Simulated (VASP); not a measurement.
# Al2As5 (R-3m) in VASP: single point with PBE

Aim: the single point of Al2As5 with PBE.

Program: VASP 6.6.1. These are calculated values, not measurements. Logs are shortened: lines on timing, memory, paths and dates and some standing lists are left out, and cuts for length are marked.

## Step 1: The cell of the first run

The structure is trigonal, space group R-3m (No. 166). The conventional cell has a = 4.551 Å, b = 4.551 Å, c = 24.462 Å, α = 90.00°, β = 90.00°, γ = 120.00°. Al (site symmetry 3m) has 8 As at 2.64 to 3.34 Å within 3.5 Å. Within 3.5 Å of As (site symmetry 3m) lie 9 As at 2.67 to 3.47 Å and 4 Al at 3.05 to 3.34 Å. As (site symmetry 3m) has 4 Al at 2.64 to 2.83 Å and 4 As at 2.77 to 3.47 Å within 3.5 Å. Within 3.5 Å of As (site symmetry -3m) lie 8 As at 2.67 to 2.77 Å.

The cell was generated, and may not be a known phase.

## Step 2: Single point, PBE

File INCAR:

```
ALGO = Normal
EDIFF = 1E-6
ENCUT = 500
GGA = PE
GGA_COMPAT = F
ISIF = 2
ISMEAR = 0
LASPH = T
LCHARG = F
LREAL = F
LWAVE = F
NBANDS = 24
NELM = 120
PREC = Accurate
SIGMA = 0.2
```

File KPOINTS:

```
k-points
0
Gamma
  4 4 4
```

File POSCAR:

```
Al2As5
1.0
    2.2753109756      1.3136514043      8.1540963643
   -2.2753109756      1.3136514043      8.1540963643
    0.0000000000     -2.6273028086      8.1540963643
Al As
2 5
Direct
    0.2288185537      0.2288185537      0.2288185537
    0.7711814463      0.7711814463      0.7711814463
    0.6465121304      0.6465121304      0.6465121304
    0.1130326068      0.1130326068      0.1130326068
    0.3534878696      0.3534878696      0.3534878696
    0.8869673932      0.8869673932      0.8869673932
    0.0000000000      0.0000000000      0.0000000000
```

Potentials or basis: VASP PAW PBE potentials, release 64 (Al, As).

Started as:

```console
> cat potpaw_PBE.64/Al/POTCAR potpaw_PBE.64/As/POTCAR > POTCAR
> mpirun -np 1 vasp_std > vasp.out
```

OUTCAR:

```text
EDIFF = 1E-6
   ENCUT = 500
   GGA = PE
   ISIF = 2
   ISMEAR = 0
   LASPH = T
   LREAL = F
   NELM = 120
   PREC = Accurate

 ion  position               nearest neighbor table
   1  0.229  0.229  0.229-   6 2.64   6 2.64   6 2.64   4 2.83   5 3.05
   2  0.771  0.771  0.771-   4 2.64   4 2.64   4 2.64   6 2.83   3 3.05
   3  0.647  0.647  0.647-   7 2.67   7 2.67   7 2.67   5 2.81   5 2.81   5 2.81   2 3.05
   4  0.113  0.113  0.113-   2 2.64   2 2.64   2 2.64   7 2.77   1 2.83
   5  0.353  0.353  0.353-   7 2.67   7 2.67   7 2.67   3 2.81   3 2.81   3 2.81   1 3.05
   6  0.887  0.887  0.887-   1 2.64   1 2.64   1 2.64   7 2.77   2 2.83
   7  0.000  0.000  0.000-   3 2.67   3 2.67   5 2.67   5 2.67   3 2.67   5 2.67   6 2.77   4 2.77

  LATTYP: Found a trigonal (rhomboedric) cell.
 ALAT       =     8.5669135379
 COS(alpha) =     0.8589208769

  Lattice vectors:

 A1 = (   2.2753109756,   1.3136514043,   8.1540963643)
 A2 = (  -2.2753109756,   1.3136514043,   8.1540963643)
 A3 = (   0.0000000000,  -2.6273028086,   8.1540963643)

Analysis of symmetry for initial positions (statically):
=====================================================================
 Subroutine PRICEL returns:
 Original cell was already a primitive cell.

 Routine SETGRP: Setting up the symmetry group for a
 trigonal (rhombohedral) supercell.

 Subroutine GETGRP returns: Found 12 space group operations
 (whereof 12 operations were pure point group operations)
 out of a pool of 12 trial point group operations.

The static configuration has the point symmetry D_3d.

Analysis of symmetry for dynamics (positions and initial velocities):
=====================================================================
 Subroutine PRICEL returns:
 Original cell was already a primitive cell.

 Routine SETGRP: Setting up the symmetry group for a
 trigonal (rhombohedral) supercell.

 Subroutine GETGRP returns: Found 12 space group operations
 (whereof 12 operations were pure point group operations)
 out of a pool of 12 trial point group operations.

The dynamic configuration has the point symmetry D_3d.

 Subroutine INISYM returns: Found 12 space group operations
 (whereof 12 operations are pure point group operations),
 and found     1 'primitive' translations

----------------------------------------------------------------------------------------

                                     Primitive cell

  volume of cell :     146.2339

  direct lattice vectors                    reciprocal lattice vectors
     2.275310976  1.313651404  8.154096364     0.219750182  0.126872826  0.040879249
    -2.275310976  1.313651404  8.154096364    -0.219750182  0.126872826  0.040879249
     0.000000000 -2.627302809  8.154096364     0.000000000 -0.253745653  0.040879249

  length of vectors
     8.566913538  8.566913538  8.566913538     0.257017450  0.257017450  0.257017450

  position of ions in fractional coordinates (direct lattice)
     0.228818554  0.228818554  0.228818554
     0.771181446  0.771181446  0.771181446
     0.646512130  0.646512130  0.646512130
     0.113032607  0.113032607  0.113032607
     0.353487870  0.353487870  0.353487870
     0.886967393  0.886967393  0.886967393
     0.000000000  0.000000000  0.000000000

  ion indices of the primitive-cell ions
   primitive index   ion index
                 1           1
                 2           2
                 3           3
                 4           4
                 5           5
                 6           6
                 7           7

----------------------------------------------------------------------------------------

 KPOINTS: k-points

Automatic generation of k-mesh.
 Grid dimensions read from file:
 generate k-points for:    4    4    4

 Generating k-lattice:

  Cartesian coordinates                     Fractional coordinates (reciprocal lattice)
     0.054937545  0.031718207  0.010219812     0.250000000  0.000000000  0.000000000
    -0.054937545  0.031718207  0.010219812     0.000000000  0.250000000  0.000000000
     0.000000000 -0.063436413  0.010219812     0.000000000  0.000000000  0.250000000

  Length of vectors
     0.064254362  0.064254362  0.064254362

  Shift w.r.t. Gamma in fractional coordinates (k-lattice)
     0.000000000  0.000000000  0.000000000

 Subroutine IBZKPT returns following result:
 ===========================================

 Found     13 irreducible k-points:

 Following reciprocal coordinates:
            Coordinates               Weight
  0.000000  0.000000  0.000000      1.000000
  0.250000  0.000000  0.000000      6.000000
  0.500000  0.000000  0.000000      3.000000
  0.250000  0.250000  0.000000      6.000000
  0.500000  0.250000  0.000000     12.000000
 -0.250000  0.250000  0.000000      6.000000
  0.500000  0.500000  0.000000      3.000000
  0.250000  0.250000  0.250000      2.000000
  0.500000  0.250000  0.250000      6.000000
 -0.250000  0.250000  0.250000      6.000000
  0.500000  0.500000  0.250000      6.000000
 -0.250000  0.500000  0.250000      6.000000
  0.500000  0.500000  0.500000      1.000000
   k-points           NKPTS =     13   k-points in BZ     NKDIM =     13   number of bands    NBANDS=     24
   number of dos      NEDOS =    301   number of ions     NIONS =      7
   total plane-waves  NPLWV = 262144
   dimension x,y,z NGX =    64 NGY =   64 NGZ =   64
   dimension x,y,z NGXF=   128 NGYF=  128 NGZF=  128
   ions per type =               2   5
   NGX,Y,Z   is equivalent  to a cutoff of  12.42, 12.42, 12.42 a.u.
   NGXF,Y,Z  is equivalent  to a cutoff of  24.84, 24.84, 24.84 a.u.
 SYSTEM =  unknown system
   PREC   = accura    normal or accurate (medium, high low for compatibility)
   ISTART =      0    job   : 0-new  1-cont  2-samecut
   ICHARG =      2    charge: 1-file 2-atom 10-const
   ISPIN  =      1    spin polarized calculation?
   LNONCOLLINEAR =      F non collinear calculations
   LSORBIT =      F    spin-orbit coupling
   LASPH  =      T    aspherical Exc in radial PAW
   ENCUT  =  500.0 eV  36.75 Ry    6.06 a.u.  15.62 15.62 15.62*2*pi/ulx,y,z
   NELM   =    120;   NELMIN=  2; NELMDL= -5     # of ELM steps
   EDIFF  = 0.1E-05   stopping-criterion for ELM
   LREAL  =      F    real-space projection
   EDIFFG = 0.1E-04   stopping-criterion for IOM
   NSW    =      0    number of steps for IOM
   IBRION =     -1    ionic relax: 0-MD 1-quasi-New 2-CG
   NFREE  =      0    steps in history (QN), initial steepest desc. (CG)
   ISIF   =      2    stress and relaxation
   ISYM   =      2    0-nonsym 1-usesym 2-fastsym
   POTIM  = 0.5000    time-step for ionic-motion
   TEBEG  =    0.0;   TEEND  =   0.0 temperature during run
   PSTRESS=    0.0 pullay stress
   NELECT =      31.0000    total number of electrons
   NUPDOWN=      -1.0000    fix difference up-down
   EMIN   =  10.00;   EMAX   =-10.00  energy-range for DOS
   EFERMI =   0.00;   METHOD = LEGACY
   ISMEAR =     0;   SIGMA  =   0.20  broadening in eV -4-tet -1-fermi 0-gaus
   EFERMI_NEDOS =   21; number of points for ismear=-14 and -15
   IALGO  =     38    algorithm
   IMIX   =      4    mixing-type and parameters
     AMIX     =   0.40;   BMIX     =  1.00
     AMIX_MAG =   1.60;   BMIX_MAG =  1.00
  volume/ion in A,a.u.               =      20.89       140.98
  Fermi-wavevector in a.u.,A,eV,Ry     =   0.976141  1.844640 12.964339  0.952852
  Thomas-Fermi vector in A             =   2.106737
   LORBIT       =      0    0 simple, 1 ext, 2 COOP (PROOUT), +10 PAW based schemes
   GGA     = PE    functional components
   LHFCALC =     F    Hartree Fock is set to
   AEXX    =    0.0000 exact exchange contribution
   IVDW    =     0    specifies the selected vdW correction
   LEPSILON=     F    determine dielectric tensor
   LRPA    =     F    only Hartree local field effects (RPA)
 non-spin polarized calculation
 Gauss-broadening in eV      SIGMA  =   0.20
  energy-cutoff  :      500.00
  volume of cell :      146.23
 maximum number of plane-waves:      3749
 NGX is ok and might be reduce to    64

 number of electron      30.9999999 magnetization

 Free energy of the ion-electron system (eV)
  ---------------------------------------------------
  ext. energy  EPLUGINS =         0.00000000
  ---------------------------------------------------
  free energy    TOTEN  =       -29.82149933 eV

  energy without entropy =      -29.76636284  energy(sigma->0) =      -29.79393109

 E-fermi :   5.4521     XC(G=0):  -9.8078

 val. band max:        5.4227183752   @ k =   0.5000   0.2500   0.2500
 cond. band min:       5.4703370407   @ k =   0.0000   0.0000   0.0000
 fundamental gap:      0.0476186655
 Fermi energy:         5.4520825244

 k-point     1 :       0.0000    0.0000    0.0000
  band No.  band energies     occupation
      1      -9.7856      2.00000
      2      -5.9695      2.00000
      3      -5.6627      2.00000
      4      -2.9159      2.00000
      5      -2.5081      2.00000
      6       0.8363      2.00000
[... 16 lines left out ...]
     23       9.2593      0.00000
     24      10.3040      0.00000

 k-point     2 :       0.2500    0.0000    0.0000
  band No.  band energies     occupation
      1      -9.2130      2.00000
      2      -5.7528      2.00000
      3      -5.4393      2.00000
      4      -4.4667      2.00000
      5      -3.5201      2.00000
      6      -0.5620      2.00000
[... 16 lines left out ...]
     23       9.4904      0.00000
     24       9.6522      0.00000

 k-point     3 :       0.5000    0.0000    0.0000
  band No.  band energies     occupation
      1      -7.7811      2.00000
      2      -7.2040      2.00000
      3      -5.1508      2.00000
      4      -5.0649      2.00000
      5      -3.8896      2.00000
      6      -1.1572      2.00000
[... 16 lines left out ...]
     23      10.0241      0.00000
     24      10.4905      0.00000

 k-point     4 :       0.2500    0.2500    0.0000
  band No.  band energies     occupation
      1      -9.2097      2.00000
      2      -5.9254      2.00000
      3      -5.1687      2.00000
      4      -4.6095      2.00000
      5      -3.4251      2.00000
      6      -0.5732      2.00000
[... 16 lines left out ...]
     23       9.8223      0.00000
     24      10.0866      0.00000

 k-point     5 :       0.5000    0.2500    0.0000
  band No.  band energies     occupation
      1      -8.0971      2.00000
      2      -6.0767      2.00000
      3      -5.6702      2.00000
      4      -5.3645      2.00000
      5      -4.4915      2.00000
      6      -0.8148      2.00000
[... 16 lines left out ...]
     23       9.5965      0.00000
     24      10.3145      0.00000

 k-point     6 :      -0.2500    0.2500    0.0000
  band No.  band energies     occupation
      1      -8.1064      2.00000
      2      -6.0866      2.00000
      3      -5.6517      2.00000
      4      -5.1045      2.00000
      5      -4.8037      2.00000
      6      -1.0332      2.00000
[... 16 lines left out ...]
     23       9.4184      0.00000
     24      10.2371      0.00000
[... 82 lines left out ...]
 k-point    10 :      -0.2500    0.2500    0.2500
  band No.  band energies     occupation
      1      -7.7713      2.00000
      2      -7.2022      2.00000
      3      -5.4306      2.00000
      4      -4.7856      2.00000
      5      -3.8629      2.00000
      6      -1.1653      2.00000
[... 16 lines left out ...]
     23       9.8088      0.00000
     24      10.2892      0.00000

 k-point    11 :       0.5000    0.5000    0.2500
  band No.  band energies     occupation
      1      -9.1983      2.00000
      2      -6.1474      2.00000
      3      -5.0430      2.00000
      4      -4.3948      2.00000
      5      -3.4057      2.00000
      6      -0.5776      2.00000
[... 16 lines left out ...]
     23       9.0416      0.00000
     24      10.0730      0.00000

 k-point    12 :      -0.2500    0.5000    0.2500
  band No.  band energies     occupation
      1      -8.0876      2.00000
      2      -6.0618      2.00000
      3      -5.7095      2.00000
      4      -5.4884      2.00000
      5      -4.2963      2.00000
      6      -0.4866      2.00000
[... 16 lines left out ...]
     23       9.1606      0.00000
     24      10.6196      0.00000

 k-point    13 :       0.5000    0.5000    0.5000
  band No.  band energies     occupation
      1      -9.7697      2.00000
      2      -6.5133      2.00000
      3      -4.8052      2.00000
      4      -3.2194      2.00000
      5      -2.4074      2.00000
      6       0.1319      2.00000
[... 16 lines left out ...]
     23       8.2316      0.00000
     24       8.2316      0.00000

------------------------ aborting loop because EDIFF is reached ----------------------------------------

  FORCE on cell =-STRESS in cart. coord.  units (eV):
  Direction    XX          YY          ZZ          XY          YZ          ZX
  --------------------------------------------------------------------------------------
  -------------------------------------------------------------------------------------
  Total        0.2744164      0.2744164      0.5215971      0.0000000      0.0000000      0.0000000
  in kB        3.0065797      3.0065797      5.7147566      0.0000000      0.0000000      0.0000000
  external PRESSURE =       3.9093053 kB  Pullay stress =       0.0000000 kB

 VOLUME and BASIS-vectors are now :
 -----------------------------------------------------------------------------
  energy-cutoff  :      500.00
  volume of cell :      146.23
      direct lattice vectors                 reciprocal lattice vectors
     2.275310976  1.313651404  8.154096364     0.219750182  0.126872826  0.040879249
    -2.275310976  1.313651404  8.154096364    -0.219750182  0.126872826  0.040879249
     0.000000000 -2.627302809  8.154096364     0.000000000 -0.253745653  0.040879249

 POSITION                                       TOTAL-FORCE (eV/Angst)
 -----------------------------------------------------------------------------------
      0.00000      0.00000      5.59743         0.000000      0.000000     -0.052655
      0.00000      0.00000     18.86486         0.000000     -0.000000      0.052655
      0.00000      0.00000     15.81517         0.000000      0.000000     -0.066569
      0.00000      0.00000      2.76504         0.000000      0.000000      0.045504
      0.00000      0.00000      8.64712         0.000000     -0.000000      0.066569
      0.00000      0.00000     21.69725         0.000000     -0.000000     -0.045504
      0.00000      0.00000      0.00000         0.000000      0.000000     -0.000000
 -----------------------------------------------------------------------------------
    total drift:                                0.000000      0.000000     -0.000000

  FREE ENERGIE OF THE ION-ELECTRON SYSTEM (eV)
  ---------------------------------------------------
  free  energy   TOTEN  =       -29.8214993306 eV

  energy  without entropy=      -29.7663628435  energy(sigma->0) =      -29.79393109
```

It took 4 min on 1 thread of Intel Xeon 8481C, shared host; peak memory 0.55 GiB.

What came out:

```yaml
Free_energy: -29.8215 eV
Pressure: 0.4 GPa
Largest_force: 0.067 eV/Å
Band_gap_on_the_k_mesh: zero (an odd number of electrons rules out a gap without spin polarisation)
```

Forces on the atoms (eV/Å):
```
Al   0.000  0.000 -0.053
Al   0.000  0.000  0.053
As   0.000  0.000 -0.067
As   0.000  0.000  0.046
As   0.000  0.000  0.067
As   0.000  0.000 -0.046
As   0.000  0.000  0.000
```

Stress tensor (GPa, compression positive):
```
0.30 0.00 0.00
0.00 0.30 0.00
0.00 0.00 0.57
```

Caveat: the k points lie up to 0.40 Å⁻¹ apart, too coarse for converged energies and pressures of a metal; an odd number of electrons without spin polarisation forces a metal; a magnetic or distorted state may lie lower.

The gap in the log of VASP goes by the Fermi energy; the results here count the filled bands.